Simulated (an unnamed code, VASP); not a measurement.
## Two plane-wave programs on Mg

```xyz
2
Lattice="2.9196 0.0000 0.0000 -1.4598 2.5285 0.0000 0.0000 0.0000 5.7146" Properties=species:S:1:pos:R:3 pbc="T T T"
Mg    0.0000    1.6857    1.4286
Mg    1.4598    0.8428    4.2859
```

Alike in both runs: task relaxation of cell and atoms; functional r2SCAN; k mesh 18 × 18 × 8; occupations gaussian, width 0.1 eV; no spin polarisation.

|  | VASP | unnamed code |
| --- | --- | --- |
| version | VASP 6.6.1 | unnamed code |
| potentials or method | VASP PAW PBE potentials, release 64 (Mg) | scalar-relativistic, plane waves, PAW |
| plane-wave cutoff (eV) | 600 | 500 |
| valence electrons in the cell | 4 | 20 |

```tsv
	VASP	unnamed code	unnamed code less VASP
gap on the k mesh at the Fermi level, each at its own relaxed structure (eV)	none	none	-
relaxed volume (Å³/atom)	22.40	22.56	+0.158
relaxed length of the cell vector where the two differ most in proportion (Å)	5.108	5.122	+0.0143
```

VASP's potentials were made for PBE, not for r2SCAN. A gap of «none» marks a metal or a gap that the smearing closes. VASP's potentials hold 4 valence electrons a cell and the unnamed code's 20, so a difference there can come from the potentials and not from the codes.

Run times:

- unnamed code: 77 s of wall time on 1 thread of an Arm Neoverse V2, started by `dft run input.yaml --threads 1 --pin off --max-ram 2560MiB --backend cpu --events-out ev --progress --plain --runs-dir out`.

Each time is that of a single run on a shared host, so it is rough. The unnamed code's time covers its whole relaxation, of 7 steps. The unnamed code was a development build. These times show the scale of the cost.
